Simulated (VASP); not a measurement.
Input of a VASP 6.6.1 run:

The input INCAR:

```
PREC = Accurate
ENCUT = 400
EDIFF = 1E-6
ISMEAR = 0
SIGMA = 0.04
LREAL = False
LASPH = True
NELM = 120
ALGO = Normal
ISIF = 2
LWAVE = False
LCHARG = False
LDIPOL = True
IDIPOL = 3
DIPOL = 0.5 0.5 0.622
GGA = PS
IVDW = 12
NBANDS = 20
GGA_COMPAT = False
NELMDL = -8
```

KPOINTS

```
regular mesh
0
Gamma
  12 12 1
```

The input POSCAR:

```
TeWSe
1.0
    3.3683163625      0.0000000000      0.0000000000
   -1.6841581813      2.9170475379      0.0000000000
    0.0000000000      0.0000000000     25.0200000000
Se W Te
1 1 1
Direct
    0.3333333333      0.6666666667      0.5541178326
    0.6666666667      0.3333333333      0.6187347303
    0.3333333333      0.6666666667      0.6933543702
```

Potentials or basis: VASP PAW PBE potentials, release 64 (Se, W_sv, Te).

The run is started by

```bash
$ cat potpaw_PBE.64/Se/POTCAR potpaw_PBE.64/W_sv/POTCAR potpaw_PBE.64/Te/POTCAR > POTCAR
$ mpirun -np 1 vasp_std > vasp.out
```

**Question.** Predict the band gap on the k mesh.

**Answer.** 1.53 eV.

**Question.** Predict the dispersion energy per atom.

**Answer.** -0.323 eV.

**Question.** What does it give for the largest force?

**Answer.** 0.105 eV/Å.

Forces on the atoms (eV/Å):
```
Se   0.000  0.000 -0.105
W    0.000  0.000  0.029
Te   0.000  0.000  0.076
```

Caveat: the PAW data sets were made with another functional, which shifts forces and pressure a little; spin-orbit coupling is left out, which moves the levels of the heavy elements.

The PBEsol+D3(BJ) single point behind this (3 atoms in its input) took 2.2 min (wall time) on one MPI rank of Intel Xeon 8481C. The host was shared with other jobs.
